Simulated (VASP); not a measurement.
Input of a VASP 6.6.1 run:

File INCAR:

```
ALGO = Normal
EDIFF = 1E-7
EDIFFG = -0.08
ENCUT = 500
GGA = PE
GGA_COMPAT = False
IBRION = 2
ISIF = 3
ISMEAR = 0
LASPH = True
LCHARG = False
LREAL = False
LWAVE = False
NELM = 120
NELMIN = 4
NSW = 36
PREC = Accurate
SIGMA = 0.2
```

KPOINTS

```
k-points
0
Gamma
  6 6 6
```

Contents of POSCAR:

```
TeW
1.0
    0.0000000000      2.9851523600      2.9851523600
    2.9851523600      0.0000000000      2.9851523600
    2.9851523600      2.9851523600      0.0000000000
Te W
1 1
Direct
    0.0000000000      0.0000000000      0.0000000000
    0.2500000000      0.2500000000      0.2500000000
```

Potentials or basis: VASP PAW PBE potentials, release 64 (Te, W_sv).

The run is started by

```console
$ cat potpaw_PBE.64/Te/POTCAR potpaw_PBE.64/W_sv/POTCAR > POTCAR
$ mpirun -np 1 vasp_std > vasp.out
```

(1) Estimate the band gap on the k mesh.

(2) Estimate the relaxed volume.

(3) Estimate the space group after relaxing (to 0.1 Å).

Answers

(1) zero (bands 10 and 11 overlap by 0.17 eV).

(2) 28.45 Å³/atom.

(3) F-43m (No. 216).

Caveat: spin-orbit coupling is left out, which moves the levels of the heavy elements.

The PBE cell relaxation behind this (2 atoms in its input) took 40 s (wall time) on one MPI rank of Intel Xeon (Emerald Rapids). The host was shared with other jobs, which can slow a run.
